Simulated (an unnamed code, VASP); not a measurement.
# ZnO in VASP and in the unnamed code

```
CELL_PARAMETERS angstrom
9.83974 0.00000 0.00000
-4.91987 8.52147 0.00000
0.00000 0.00000 10.58810
ATOMIC_POSITIONS crystal
Zn 0.22222 0.11111 0.25031
Zn 0.11111 0.22222 0.00031
Zn 0.22222 0.11111 0.75031
Zn 0.11111 0.22222 0.50031
Zn 0.22222 0.44444 0.25031
Zn 0.11111 0.55556 0.00031
Zn 0.22222 0.44444 0.75031
Zn 0.11111 0.55556 0.50031
Zn 0.22222 0.77778 0.25031
Zn 0.11111 0.88889 0.00031
Zn 0.22222 0.77778 0.75031
Zn 0.11111 0.88889 0.50031
Zn 0.55556 0.11111 0.25031
Zn 0.44444 0.22222 0.00031
Zn 0.55556 0.11111 0.75031
Zn 0.44444 0.22222 0.50031
Zn 0.55556 0.44444 0.25031
Zn 0.44444 0.55556 0.00031
Zn 0.55556 0.44444 0.75031
Zn 0.44444 0.55556 0.50031
Zn 0.55556 0.77778 0.25031
Zn 0.44444 0.88889 0.00031
Zn 0.55556 0.77778 0.75031
Zn 0.44444 0.88889 0.50031
Zn 0.88889 0.11111 0.25031
Zn 0.77778 0.22222 0.00031
Zn 0.88889 0.11111 0.75031
Zn 0.77778 0.22222 0.50031
Zn 0.88889 0.44444 0.25031
Zn 0.77778 0.55556 0.00031
Zn 0.88889 0.44444 0.75031
Zn 0.77778 0.55556 0.50031
Zn 0.88889 0.77778 0.25031
Zn 0.77778 0.88889 0.00031
Zn 0.88889 0.77778 0.75031
Zn 0.77778 0.88889 0.50031
O 0.22222 0.11111 0.43985
O 0.11111 0.22222 0.18985
O 0.22222 0.11111 0.93985
O 0.11111 0.22222 0.68985
O 0.22222 0.44444 0.43985
O 0.11111 0.55556 0.18985
O 0.22222 0.44444 0.93985
O 0.11111 0.55556 0.68985
O 0.22222 0.77778 0.43985
O 0.11111 0.88889 0.18985
O 0.22222 0.77778 0.93985
O 0.11111 0.88889 0.68985
O 0.55556 0.11111 0.43985
O 0.44444 0.22222 0.18985
O 0.55556 0.11111 0.93985
O 0.44444 0.22222 0.68985
O 0.55556 0.44444 0.43985
O 0.44444 0.55556 0.18985
O 0.55556 0.44444 0.93985
O 0.44444 0.55556 0.68985
O 0.55556 0.77778 0.43985
O 0.44444 0.88889 0.18985
O 0.55556 0.77778 0.93985
O 0.44444 0.88889 0.68985
O 0.88889 0.11111 0.43985
O 0.77778 0.22222 0.18985
O 0.88889 0.11111 0.93985
O 0.77778 0.22222 0.68985
O 0.88889 0.44444 0.43985
O 0.77778 0.55556 0.18985
O 0.88889 0.44444 0.93985
O 0.77778 0.55556 0.68985
O 0.88889 0.77778 0.43985
O 0.77778 0.88889 0.18985
O 0.88889 0.77778 0.93985
O 0.77778 0.88889 0.68985
```

Alike in both runs: task single point; functional PBE; k mesh 1 × 1 × 1; no spin polarisation.

```csv
,VASP,unnamed code
version,VASP 6.6.1,unnamed code
potentials or method,"VASP PAW PBE potentials, release 64 (Zn, O)",plane-wave PAW DFT
plane-wave cutoff (eV),600,420
occupations,"gaussian, width 0.01 eV",fixed
valence electrons in the cell,648,648
```

|  | VASP | unnamed code | unnamed code less VASP |
| --- | --- | --- | --- |
| rms of the force components (eV/Å) | 0.010 | 0.010 | -0.0004 |

The k mesh is coarse, so the values compare programs but aren't converged.

How long it took:

- unnamed code: 5 s of wall time on 8 threads of an Arm Neoverse V2, started by `dft run input.yaml --threads 8 --pin off --max-ram 19783MiB --backend cpu --events-out ev --progress --plain --runs-dir out`.

Each run was timed once on a shared host, so it is rough. A run may also have computed things that aren't shown. The unnamed code was a development build.
